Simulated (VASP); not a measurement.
A run of VASP 6.6.1 is set up as follows.

The input INCAR:

```
PREC     = Accurate       # precision mode
ENCUT    = 520            # plane-wave cutoff, eV
EDIFF    = 1E-6           # SCF threshold, eV
ISMEAR   = 0              # smearing method
SIGMA    = 0.15           # smearing width, eV
LREAL    = F              # projectors in reciprocal space
LASPH    = T              # aspherical terms in the spheres
NELM     = 100            # most SCF steps
ALGO     = Fast           # electronic algorithm
ISIF     = 2              # what is computed and relaxed
LWAVE    = F              # write WAVECAR
LCHARG   = T              # write CHGCAR
GGA      = PE             # functional
LELF     = T              # ELF
LVHAR    = T            
NBANDS   = 16             # bands
```

The input KPOINTS:

```
Automatic mesh
0
Gamma
  16 16 16
```

File POSCAR:

```
Al2Cu
1.0
   -2.0446280232      2.0446280232      3.1442140639
    2.0446280232     -2.0446280232      3.1442140639
    2.0446280232      2.0446280232     -3.1442140639
Al Cu
2 1
Direct
    0.7500000000      0.2500000000      0.5000000000
    0.2500000000      0.7500000000      0.5000000000
    0.5000000000      0.5000000000      0.0000000000
```

Potentials or basis: VASP PAW PBE potentials, release 64 (Al, Cu).

Launch:

```bash
$ cat potpaw_PBE.64/Al/POTCAR potpaw_PBE.64/Cu/POTCAR > POTCAR
$ mpirun -np 1 vasp_std > vasp.out
```

Estimate the pressure.

-6.4 GPa.

Predict the band gap on the k mesh.

zero (an odd number of electrons rules out a gap without spin polarisation).

Stress tensor (GPa, compression positive):
```
-4.70  0.00  0.00
 0.00 -4.70  0.00
 0.00  0.00 -9.87
```

Caveat: the cell differs from its parent crystal (strain +0.0875 x Voigt [0, 0, 1, 0, 0, 0]); the stress differs along the axes, from -10 to -5 GPa.

The PBE single point behind this (3 atoms in its input) took 2.4 min (wall time) on one MPI rank of Intel Xeon 6975P-C (Granite Rapids). The host was shared with other jobs, which can slow a run.
